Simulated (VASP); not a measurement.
As: single point with LDA

As:

```xyz
4
Lattice="1.7877 -5.3877 0.0000 1.7877 5.3877 0.0000 0.0000 0.0000 4.3787" Properties=species:S:1:pos:R:3 pbc="T T T"
As    1.7877    1.1853    2.4521
As    1.7877   -4.2024    4.1160
As    1.7877   -1.1853    1.9266
As    1.7877    4.2024    0.2627
```

* Program: VASP 6.6.1
* Task: single point
* Functional: LDA
* Potentials or basis: VASP PAW LDA potentials, release 64 (As_d)
* Cutoff: 510 eV
* k mesh: 8 × 8 × 6
* Occupations: fermi-dirac, width 0.05 eV
* Spin: no spin polarisation

```json
{"Pressure": "3.2 GPa", "Largest force": "0.441 eV/Å", "Band gap on the k mesh": "zero (bands 30 and 31 overlap by 0.09 eV)"}
```

Forces in eV/Å, atoms in the order of the input:
```
As   0.000  0.406 -0.171
As   0.000  0.406  0.171
As   0.000 -0.406  0.171
As   0.000 -0.406 -0.171
```

Stress tensor (GPa, compression positive):
```
4.35 0.00 0.00
0.00 3.28 0.00
0.00 0.00 1.90
```

Levels at points of the mesh, in eV from the Fermi level:
```
           k point  band 26  band 27  band 28  band 29  band 30  band 31  band 32  band 33  band 34  band 35
(0.00, 0.00, 0.00)    -4.62    -3.19    -2.39    -1.95    -1.11     1.96     1.99     2.55     3.57     5.12
(0.50, 0.00, 0.00)    -4.01    -2.60    -2.60    -2.49    -2.49     0.79     0.79     1.03     1.03     3.36
(0.50, 0.50, 0.00)    -4.70    -3.58    -1.77    -1.29    -0.45     0.24     1.85     2.52     3.18     5.08
(0.00, 0.00, 0.50)    -4.63    -2.07    -2.07    -0.58    -0.58     1.16     1.16     2.12     2.12     5.32
(0.50, 0.00, 0.50)    -5.75    -4.95    -4.95    -1.90    -1.90     1.96     1.96     4.86     4.86     6.73
(0.50, 0.50, 0.50)    -2.20    -1.91    -1.91    -1.12    -1.12     1.46     1.46     2.00     2.00     2.71
```

Run time: 2.4 min on 1 thread of Intel(R) Xeon(R) 6975P-C (Granite Rapids), on a shared host, peak memory 0.3 GiB.

Caveat: the cell stands under pressure.
